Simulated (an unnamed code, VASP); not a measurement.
**One calculation of Ir, two programs**

```xyz
2
Lattice="2.7514 0.0000 0.0000 -1.3757 2.3828 0.0000 0.0000 0.0000 4.4623" Properties=species:S:1:pos:R:3 pbc="T T T"
Ir    1.3757    0.7943    3.3467
Ir    0.0000    1.5885    1.1156
```

Alike in both runs: task relaxation of cell and atoms; functional BLYP; dispersion D3(BJ); k mesh 14 × 14 × 8; no spin polarisation.

|  | VASP | unnamed code |
| --- | --- | --- |
| version | VASP 6.6.1 | unnamed code |
| potentials or method | VASP PAW PBE potentials, release 64 (Ir), cutoff 600 eV | plane waves, PAW |
| occupations | methfessel-paxton of order 1, width 0.1 eV | cold |
| valence electrons in the cell | 18 | 34 |

The unnamed code gave:

- relaxed volume (Å³/atom): 14.44
- relaxed length of the cell vector where the two differ most in proportion (Å): 4.442

Q: Estimate VASP's values.

A: Relaxed volume (Å³/atom): 14.57; relaxed length of the cell vector where the two differ most in proportion (Å): 4.456.

VASP's potentials were made for PBE, not for BLYP. VASP's potentials hold 18 valence electrons a cell and the unnamed code's 34, so a difference there can come from the potentials and not from the codes.

Neither program's run includes spin-orbit coupling.
